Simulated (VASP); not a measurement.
# InSe (R3m) in VASP: further runs

The runs below take InSe through electric field gradients, with PBE.

All numbers are computed with VASP 6.6.1; they aren't measurements. Logs are shortened: lines on timing, memory, paths and dates and some standing lists are left out, and cuts for length are marked.

### Step 1. The cell of the first run

Symmetry: R3m, No. 160, trigonal system. The conventional cell has a = 3.973 Å, b = 3.973 Å, c = 24.783 Å, α = 90.00°, β = 90.00°, γ = 120.00°. In (site symmetry 3m) has 3 Se at 2.62 Å and 1 In at 2.78 Å within 3.5 Å. In (site symmetry 3m) has 3 Se at 2.62 Å and 1 In at 2.78 Å within 3.5 Å. Within 3.5 Å of Se (site symmetry 3m) lie 3 In at 2.62 Å. Within 3.5 Å of Se (site symmetry 3m) lie 3 In at 2.62 Å.

### Step 2. Electric field gradients, PBE (28.23 Å³/atom)

Contents of INCAR:

```
SYSTEM = InSe
PREC = Accurate ; ENCUT = 520
EDIFF = 1E-8 ; ISMEAR = -1
SIGMA = 0.01 ; LREAL = .FALSE.
LASPH = .TRUE. ; NELM = 60
ALGO = Normal ; ISIF = 2
LWAVE = .FALSE. ; LCHARG = .FALSE.
GGA = PE ; LEFG = .TRUE.
NBANDS = 27
```

Contents of KPOINTS:

```
Automatic mesh
0
G
  7 7 7
  0 0 0
```

Contents of POSCAR:

```
InSe
1.0
    1.9865764294      1.1469504363      8.2608517410
   -1.9865764294      1.1469504363      8.2608517410
    0.0000000000     -2.2939008726      8.2608517410
In Se
2 2
Direct
    0.0000000000      0.0000000000      0.0000000000
    0.1122000000      0.1122000000      0.1122000000
    0.6155000000      0.6155000000      0.6155000000
    0.8300000000      0.8300000000      0.8300000000
```

Potentials or basis: VASP PAW PBE potentials, release 64 (In_d, Se).

Launch:

```bash
$ cat potpaw_PBE.64/In_d/POTCAR potpaw_PBE.64/Se/POTCAR > POTCAR
$ mpirun -np 1 vasp_std > vasp.out
```

OUTCAR:

```text
SYSTEM = InSe
   PREC = Accurate
   ENCUT = 520
   EDIFF = 1E-8
   ISMEAR = -1
   LREAL = .FALSE.
   LASPH = .TRUE.
   NELM = 60
   ISIF = 2
   GGA = PE

 ion  position               nearest neighbor table
   1  0.000  0.000  0.000-   3 2.62   3 2.62   3 2.62   2 2.78
   2  0.112  0.112  0.112-   4 2.62   4 2.62   4 2.62   1 2.78
   3  0.615  0.615  0.615-   1 2.62   1 2.62   1 2.62
   4  0.830  0.830  0.830-   2 2.62   2 2.62   2 2.62

  LATTYP: Found a trigonal (rhomboedric) cell.
 ALAT       =     8.5734271269
 COS(alpha) =     0.8926179648

  Lattice vectors:

 A1 = (   1.9865764294,   1.1469504363,   8.2608517410)
 A2 = (  -1.9865764294,   1.1469504363,   8.2608517410)
 A3 = (   0.0000000000,  -2.2939008726,   8.2608517410)

Analysis of symmetry for initial positions (statically):
=====================================================================
 Subroutine PRICEL returns:
 Original cell was already a primitive cell.

 Routine SETGRP: Setting up the symmetry group for a
 trigonal (rhombohedral) supercell.

 Subroutine GETGRP returns: Found  6 space group operations
 (whereof  6 operations were pure point group operations)
 out of a pool of 12 trial point group operations.

The static configuration has the point symmetry C_3v.

Analysis of symmetry for dynamics (positions and initial velocities):
=====================================================================
 Subroutine PRICEL returns:
 Original cell was already a primitive cell.

 Routine SETGRP: Setting up the symmetry group for a
 trigonal (rhombohedral) supercell.

 Subroutine GETGRP returns: Found  6 space group operations
 (whereof  6 operations were pure point group operations)
 out of a pool of 12 trial point group operations.

The dynamic configuration has the point symmetry C_3v.

 Subroutine INISYM returns: Found  6 space group operations
 (whereof  6 operations are pure point group operations),
 and found     1 'primitive' translations

----------------------------------------------------------------------------------------

                                     Primitive cell

  volume of cell :     112.9343

  direct lattice vectors                    reciprocal lattice vectors
     1.986576429  1.146950436  8.260851741     0.251689284  0.145312876  0.040350964
    -1.986576429  1.146950436  8.260851741    -0.251689284  0.145312876  0.040350964
     0.000000000 -2.293900873  8.260851741     0.000000000 -0.290625752  0.040350964

  length of vectors
     8.573427127  8.573427127  8.573427127     0.293413579  0.293413579  0.293413579

  position of ions in fractional coordinates (direct lattice)
     0.000000000  0.000000000  0.000000000
     0.112200000  0.112200000  0.112200000
     0.615500000  0.615500000  0.615500000
     0.830000000  0.830000000  0.830000000

  ion indices of the primitive-cell ions
   primitive index   ion index
                 1           1
                 2           2
                 3           3
                 4           4

----------------------------------------------------------------------------------------

 KPOINTS: Automatic mesh

Automatic generation of k-mesh.
 Grid dimensions read from file:
 generate k-points for:    7    7    7

 Generating k-lattice:

  Cartesian coordinates                     Fractional coordinates (reciprocal lattice)
     0.035955612  0.020758982  0.005764423     0.142857143  0.000000000  0.000000000
    -0.035955612  0.020758982  0.005764423     0.000000000  0.142857143  0.000000000
     0.000000000 -0.041517965  0.005764423     0.000000000  0.000000000  0.142857143

  Length of vectors
[... 38 lines left out ...]
   number of dos      NEDOS =    301   number of ions     NIONS =      4
   total plane-waves  NPLWV = 262144
   dimension x,y,z NGX =    64 NGY =   64 NGZ =   64
   dimension x,y,z NGXF=   128 NGYF=  128 NGZF=  128
   ions per type =               2   2
   NGX,Y,Z   is equivalent  to a cutoff of  12.41, 12.41, 12.41 a.u.
   NGXF,Y,Z  is equivalent  to a cutoff of  24.82, 24.82, 24.82 a.u.
 SYSTEM =  InSe
   PREC   = accura    normal or accurate (medium, high low for compatibility)
   ISTART =      0    job   : 0-new  1-cont  2-samecut
   ICHARG =      2    charge: 1-file 2-atom 10-const
   ISPIN  =      1    spin polarized calculation?
   LNONCOLLINEAR =      F non collinear calculations
   LSORBIT =      F    spin-orbit coupling
   LASPH  =      T    aspherical Exc in radial PAW
   ENCUT  =  520.0 eV  38.22 Ry    6.18 a.u.  15.94 15.94 15.94*2*pi/ulx,y,z
   NELM   =     60;   NELMIN=  2; NELMDL= -5     # of ELM steps
   EDIFF  = 0.1E-07   stopping-criterion for ELM
   LREAL  =      F    real-space projection
   EDIFFG = 0.1E-06   stopping-criterion for IOM
   NSW    =      0    number of steps for IOM
   IBRION =     -1    ionic relax: 0-MD 1-quasi-New 2-CG
   NFREE  =      0    steps in history (QN), initial steepest desc. (CG)
   ISIF   =      2    stress and relaxation
   ISYM   =      2    0-nonsym 1-usesym 2-fastsym
   POTIM  = 0.5000    time-step for ionic-motion
   TEBEG  =    0.0;   TEEND  =   0.0 temperature during run
   PSTRESS=    0.0 pullay stress
   NELECT =      38.0000    total number of electrons
   NUPDOWN=      -1.0000    fix difference up-down
   EMIN   =  10.00;   EMAX   =-10.00  energy-range for DOS
   EFERMI =   0.00;   METHOD = LEGACY
   ISMEAR =    -1;   SIGMA  =   0.01  broadening in eV -4-tet -1-fermi 0-gaus
   EFERMI_NEDOS =   21; number of points for ismear=-14 and -15
   IALGO  =     38    algorithm
   IMIX   =      4    mixing-type and parameters
     AMIX     =   0.40;   BMIX     =  1.00
     AMIX_MAG =   1.60;   BMIX_MAG =  1.00
  volume/ion in A,a.u.               =      28.23       190.53
  Fermi-wavevector in a.u.,A,eV,Ry     =   1.138660  2.151755 17.640584  1.296546
  Thomas-Fermi vector in A             =   2.275364
   LORBIT       =      0    0 simple, 1 ext, 2 COOP (PROOUT), +10 PAW based schemes
   GGA     = PE    functional components
   LHFCALC =     F    Hartree Fock is set to
   AEXX    =    0.0000 exact exchange contribution
   IVDW    =     0    specifies the selected vdW correction
   LEPSILON=     F    determine dielectric tensor
   LRPA    =     F    only Hartree local field effects (RPA)
 non-spin polarized calculation
  energy-cutoff  :      520.00
  volume of cell :      112.93
 maximum number of plane-waves:      3082
   NGX = 31   NGY = 31   NGZ = 31

 number of electron      37.9999993 magnetization

 Free energy of the ion-electron system (eV)
  ---------------------------------------------------
  ext. energy  EPLUGINS =         0.00000000
  ---------------------------------------------------
  free energy    TOTEN  =       -14.07075917 eV

  energy without entropy =      -14.07075917  energy(sigma->0) =      -14.07075917

 E-fermi :   4.5496     XC(G=0):  -9.0774

 val. band max:        4.3204777858   @ k =  -0.4286   0.4286   0.4286
 cond. band min:       5.1056474096   @ k =   0.4286   0.4286   0.4286
 fundamental gap:      0.7851696238
 Fermi energy:         4.5495631038

 k-point     1 :       0.0000    0.0000    0.0000
  band No.  band energies     occupation
      1     -10.4033      2.00000
      2     -10.2127      2.00000
      3     -10.2127      2.00000
      4     -10.1290      2.00000
      5     -10.1290      2.00000
      6     -10.1106      2.00000
[... 709 lines left out ...]
     26      11.0673      0.00000
     27      11.6154      0.00000

 [... further k-points ...]

------------------------ aborting loop because EDIFF is reached ----------------------------------------

  FORCE on cell =-STRESS in cart. coord.  units (eV):
  Direction    XX          YY          ZZ          XY          YZ          ZX
  --------------------------------------------------------------------------------------
  -------------------------------------------------------------------------------------
  Total        3.1233882      3.1233882      2.5659437      0.0000000     -0.0000000      0.0000000
  in kB       44.3108968     44.3108968     36.4025411      0.0000000     -0.0000000      0.0000000
  external PRESSURE =      41.6747782 kB  Pullay stress =       0.0000000 kB

 VOLUME and BASIS-vectors are now :
 -----------------------------------------------------------------------------
  energy-cutoff  :      520.00
  volume of cell :      112.93
      direct lattice vectors                 reciprocal lattice vectors
     1.986576429  1.146950436  8.260851741     0.251689284  0.145312876  0.040350964
    -1.986576429  1.146950436  8.260851741    -0.251689284  0.145312876  0.040350964
     0.000000000 -2.293900873  8.260851741     0.000000000 -0.290625752  0.040350964

 POSITION                                       TOTAL-FORCE (eV/Angst)
 -----------------------------------------------------------------------------------
      0.00000      0.00000      0.00000         0.000000     -0.000000      0.313035
      0.00000      0.00000      2.78060         0.000000      0.000000     -0.307849
      0.00000      0.00000     15.25366         0.000000      0.000000     -0.339795
      0.00000      0.00000     20.56952         0.000000      0.000000      0.334610
 -----------------------------------------------------------------------------------
    total drift:                                0.000000     -0.000000      0.000537

  FREE ENERGIE OF THE ION-ELECTRON SYSTEM (eV)
  ---------------------------------------------------
  free  energy   TOTEN  =       -14.0707591681 eV

  energy  without entropy=      -14.0707591681  energy(sigma->0) =      -14.07075917

 Electric field gradients (V/A^2)
---------------------------------------------------------------------
 ion       V_xx      V_yy      V_zz      V_xy      V_xz      V_yz
---------------------------------------------------------------------
   1      53.695    53.695  -107.390     0.000    -0.000    -0.000
   2      53.841    53.841  -107.683    -0.000    -0.000     0.000
   3      29.170    29.170   -58.341     0.000    -0.000    -0.000
   4      31.256    31.256   -62.512     0.000    -0.000     0.000
---------------------------------------------------------------------

 Electric field gradients after diagonalization (V/A^2)
 (convention: |V_zz| > |V_xx| > |V_yy|)
----------------------------------------------------------------------
 ion       V_xx      V_yy      V_zz     asymmetry (V_yy - V_xx)/ V_zz
----------------------------------------------------------------------
   1      53.695    53.695  -107.390       0.000
   2      53.841    53.841  -107.683       0.000
   3      29.170    29.170   -58.341       0.000
   4      31.256    31.256   -62.512       0.000
----------------------------------------------------------------------

           NMR quadrupolar parameters

 Cq : quadrupolar parameter    Cq=e*Q*V_zz/h
 eta: asymmetry parameters     (V_yy - V_xx)/ V_zz
 Q  : nuclear electric quadrupole moment in mb (millibarn)
----------------------------------------------------------------------
 ion       Cq(MHz)       eta       Q (mb)
----------------------------------------------------------------------
   1      -0.260       0.000       1.000
   2      -0.260       0.000       1.000
   3      -0.141       0.000       1.000
   4      -0.151       0.000       1.000
----------------------------------------------------------------------
```

Run time: 14 min. Hardware: 1 thread of Intel Xeon Platinum 8259CL at 2.50GHz (Skylake/Cascade Lake), shared host; peak memory 0.58 GiB.

Results:

```yaml
Free_energy: -14.0708 eV
Pressure: 4.2 GPa
Largest_force: 0.340 eV/Å
Band_gap_on_the_k_mesh: 0.79 eV
Largest_electric_field_gradient_by_atom: In -107.4, -107.7; Se -58.3, -62.5 V/Å²
```

Forces in eV/Å, atoms in the order of the input:
```
In   0.000  0.000  0.313
In   0.000  0.000 -0.308
Se   0.000  0.000 -0.340
Se   0.000  0.000  0.335
```

Stress tensor (GPa, compression positive):
```
4.43 0.00 0.00
0.00 4.43 0.00
0.00 0.00 3.64
```

Electric field gradients, principal values (V/Å²):
| atom | least | middle | greatest (by size) |
| --- | --- | --- | --- |
| 1 In | 53.695 | 53.695 | -107.390 |
| 2 In | 53.841 | 53.841 | -107.683 |
| 3 Se | 29.170 | 29.170 | -58.341 |
| 4 Se | 31.256 | 31.256 | -62.512 |

Caveat: the cell stands under pressure; without QUAD_EFG the Cq values of the log hold for a quadrupole moment of 1 mb, not for the nuclei; spin-orbit coupling is left out, which moves the levels of the heavy elements.

### Step 3. Electric field gradients, PBE (29.10 Å³/atom)

This run uses another cell than the first one, of 29.10 Å³/atom.

Contents of INCAR:

```
SYSTEM = InSe
ALGO = Normal
EDIFF = 1E-8
ENCUT = 520
GGA = PE
ISIF = 2
ISMEAR = -1
LASPH = .True.
LCHARG = .False.
LEFG = .True.
LREAL = .False.
LWAVE = .False.
NBANDS = 27
NELM = 60
PREC = Accurate
SIGMA = 0.01
```

Contents of KPOINTS:

```
k-points
0
Gamma
  7 7 7
  0 0 0
```

Contents of POSCAR:

```
InSe
1.0
    2.0066442162      1.1585365784      8.3443003359
   -2.0066442162      1.1585365784      8.3443003359
    0.0000000000     -2.3170731568      8.3443003359
In Se
2 2
Direct
    0.0000000000      0.0000000000      0.0000000000
    0.1122000000      0.1122000000      0.1122000000
    0.6155000000      0.6155000000      0.6155000000
    0.8300000000      0.8300000000      0.8300000000
```

Potentials or basis: VASP PAW PBE potentials, release 64 (In_d, Se).

Launch:

```bash
$ cat potpaw_PBE.64/In_d/POTCAR potpaw_PBE.64/Se/POTCAR > POTCAR
$ mpirun -np 1 vasp_std > vasp.out
```

OUTCAR:

```text
SYSTEM = InSe
   EDIFF = 1E-8
   ENCUT = 520
   GGA = PE
   ISIF = 2
   ISMEAR = -1
   LASPH = .True.
   LREAL = .False.
   NELM = 60
   PREC = Accurate

 ion  position               nearest neighbor table
   1  0.000  0.000  0.000-   3 2.65   3 2.65   3 2.65   2 2.81
   2  0.112  0.112  0.112-   4 2.65   4 2.65   4 2.65   1 2.81
   3  0.615  0.615  0.615-   1 2.65   1 2.65   1 2.65
   4  0.830  0.830  0.830-   2 2.65   2 2.65   2 2.65

  LATTYP: Found a trigonal (rhomboedric) cell.
 ALAT       =     8.6600332626
 COS(alpha) =     0.8926179648

  Lattice vectors:

 A1 = (   2.0066442162,   1.1585365784,   8.3443003359)
 A2 = (  -2.0066442162,   1.1585365784,   8.3443003359)
[... 945 lines left out ...]
---------------------------------------------------------------------
   1      51.643    51.643  -103.286     0.000    -0.000    -0.000
   2      51.799    51.799  -103.598    -0.000     0.000     0.000
   3      28.910    28.910   -57.820    -0.000    -0.000    -0.000
   4      30.858    30.858   -61.715     0.000     0.000     0.000
---------------------------------------------------------------------

 Electric field gradients after diagonalization (V/A^2)
 (convention: |V_zz| > |V_xx| > |V_yy|)
----------------------------------------------------------------------
 ion       V_xx      V_yy      V_zz     asymmetry (V_yy - V_xx)/ V_zz
----------------------------------------------------------------------
   1      51.643    51.643  -103.286       0.000
   2      51.799    51.799  -103.598       0.000
   3      28.910    28.910   -57.820       0.000
   4      30.858    30.858   -61.715       0.000
----------------------------------------------------------------------

           NMR quadrupolar parameters

 Cq : quadrupolar parameter    Cq=e*Q*V_zz/h
 eta: asymmetry parameters     (V_yy - V_xx)/ V_zz
 Q  : nuclear electric quadrupole moment in mb (millibarn)
----------------------------------------------------------------------
 ion       Cq(MHz)       eta       Q (mb)
----------------------------------------------------------------------
   1      -0.250       0.000       1.000
   2      -0.250       0.000       1.000
   3      -0.140       0.000       1.000
   4      -0.149       0.000       1.000
----------------------------------------------------------------------
```

Run time: 14 min. Hardware: 1 thread of Intel Xeon Platinum 8259CL at 2.50GHz (Skylake/Cascade Lake), shared host; peak memory 0.59 GiB.

Results:

```yaml
Free_energy: -14.1415 eV
Pressure: 2.4 GPa
Largest_force: 0.192 eV/Å
Band_gap_on_the_k_mesh: 0.71 eV (least direct gap 0.72 eV)
Largest_electric_field_gradient_by_atom: In -103.3, -103.6; Se -57.8, -61.7 V/Å²
```

Forces on the atoms (eV/Å):
```
In   0.000  0.000  0.192
In   0.000  0.000 -0.189
Se   0.000  0.000 -0.107
Se   0.000  0.000  0.104
```

Stress tensor (GPa, compression positive):
```
2.60 0.00 0.00
0.00 2.60 0.00
0.00 0.00 1.94
```

Electric field gradients, principal values (V/Å²):
```csv
atom,least,middle,greatest (by size)
1 In,51.643,51.643,-103.286
2 In,51.799,51.799,-103.598
3 Se,28.910,28.910,-57.820
4 Se,30.858,30.858,-61.715
```

Caveat: without QUAD_EFG the Cq values of the log hold for a quadrupole moment of 1 mb, not for the nuclei; spin-orbit coupling is left out, which moves the levels of the heavy elements. A k mesh can miss the band edges.

(Part 1 of 2 ends here.)
